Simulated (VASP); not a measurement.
**Ti3SiN4: relaxation of the atoms with PBE**

System: Ti3SiN4, a slab with vacuum.

```
CELL_PARAMETERS angstrom
3.00286 0.00000 0.00000
-1.50143 2.60055 0.00000
0.00000 0.00000 22.62338
ATOMIC_POSITIONS crystal
N 0.33333 0.66667 0.17681
N 0.00000 0.00000 0.28518
N 0.66667 0.33333 0.38971
N 0.33333 0.66667 0.49168
Ti 0.66667 0.33333 0.23100
Ti 0.33333 0.66667 0.34017
Ti 0.00000 0.00000 0.45751
Si 0.66667 0.33333 0.55135
```

```yaml
Program: VASP 6.6.1
Task: relaxation of the atoms
Functional: PBE
Potentials_or_basis: VASP PAW PBE potentials, release 64 (N, Ti_sv, Si)
Cutoff: 520 eV
k_mesh: 9 × 9 × 1
Occupations: gaussian, width 0.1 eV
Spin: no spin polarisation
Dipole_correction: yes
Atoms_held_fixed_from_0: "[0, 1, 2, 3, 4, 5, 6]"
Further_INCAR_settings: ALGO = Normal; EDIFF = 1e-06; IBRION = 2; EDIFFG = -0.025; NSW = 36
Atoms_held_along_some_axes_from_0: atom 7 along a and b
```

- Energy gained by relaxing: 68.9 meV/atom
- Ionic steps: 9
- Band gap on the k mesh: zero (bands 30 and 31 overlap by 0.96 eV)

The path:
| step | energy change (eV) | largest force on free atoms (eV/Å) | pressure (GPa) |
| --- | --- | --- | --- |
| 1 | 0.0000 | 1.5228 | 2.48 |
| 2 | -0.1000 | 1.2116 | 1.89 |
| 3 | -0.3038 | 0.7523 | 0.60 |
| 4 | -0.4361 | 0.0575 | -0.72 |
| 5 | -0.4385 | 0.0741 | -0.75 |
| 6 | -0.4455 | 0.1226 | -0.88 |
| 7 | -0.4725 | 0.2327 | -1.12 |
| 8 | -0.5292 | 0.1193 | -1.52 |
| 9 | -0.5510 | 0.0045 | -1.95 |

Final structure:
```
CELL_PARAMETERS angstrom
3.00286 0.00000 0.00000
-1.50143 2.60055 0.00000
0.00000 0.00000 22.62338
ATOMIC_POSITIONS crystal
N 0.33333 0.66667 0.17681
N 0.00000 0.00000 0.28518
N 0.66667 0.33333 0.38971
N 0.33333 0.66667 0.49168
Ti 0.66667 0.33333 0.23100
Ti 0.33333 0.66667 0.34017
Ti 0.00000 0.00000 0.45751
Si 0.66667 0.33333 0.63378
```

Levels at points of the mesh, in eV from the Fermi level:
```
           k point  band 28  band 29  band 30  band 31  band 32  band 33
(0.00, 0.00, 0.00)    -0.76     0.06     0.06     0.32     0.32     1.10
```

Run time: 17 min on 1 thread of Intel(R) Xeon(R) Processor (Emerald Rapids) (shared host), peak memory 0.34 GiB.
